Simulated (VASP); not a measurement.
Ge4MoW, 12 atoms in the cell. It takes space group Pmc2_1 (No. 26, orthorhombic). The conventional cell has a = 3.481 Å, b = 8.623 Å, c = 6.419 Å, α = 90.00°, β = 90.00°, γ = 90.00°. Ge (site symmetry m) has 10 Ge at 2.56 to 3.55 Å and 2 W at 2.60 to 2.72 Å and 2 Mo at 2.62 Å within 3.6 Å. Within 3.6 Å of Ge (site symmetry m) lie 10 Ge at 2.56 to 3.56 Å and 2 Mo at 2.59 to 2.71 Å and 2 W at 2.63 Å. Ge (site symmetry m) has 4 Mo at 2.67 to 2.72 Å and 10 Ge at 2.73 to 3.55 Å and 1 W at 2.88 Å within 3.6 Å. Ge (site symmetry m) has 4 W at 2.68 to 2.71 Å and 10 Ge at 2.72 to 3.56 Å and 1 Mo at 2.88 Å within 3.6 Å. Mo (site symmetry m) has 9 Ge at 2.59 to 2.88 Å and 4 Mo at 3.48 to 3.49 Å within 3.5 Å. Within 3.5 Å of W (site symmetry m) lie 9 Ge at 2.60 to 2.88 Å and 4 W at 3.48 to 3.49 Å. 

* Program: VASP 6.6.1
* Task: single point
* Functional: PBE
* Potentials or basis: VASP PAW PBE potentials, release 64 (Ge_d, Mo_sv, W_sv)
* Cutoff: 520 eV
* k mesh: 12 × 6 × 6
* Occupations: gaussian, width 0.1 eV
* Spin: no spin polarisation
* Dipole correction: no
* Further INCAR settings: ALGO = Normal; EDIFF = 1e-07; NBANDS = 96

Potentials or basis: VASP PAW PBE potentials, release 64 (Ge_d, Mo_sv, W_sv).

Command:

```console
$ cat potpaw_PBE.64/Ge_d/POTCAR potpaw_PBE.64/Mo_sv/POTCAR potpaw_PBE.64/W_sv/POTCAR > POTCAR
$ mpirun -np 4 vasp_std > vasp.out
```

Hardware: 4 MPI ranks on Intel(R) Xeon(R) 6975P-C (Granite Rapids), with other jobs on the host.

Question: Estimate the wall time of this run.

Answer: Wall time 8.1 min on 4 MPI ranks on Intel(R) Xeon(R) 6975P-C (Granite Rapids), on a shared host, peak memory 1.4 GiB a rank. Counts: scf iterations 18, k points 112.
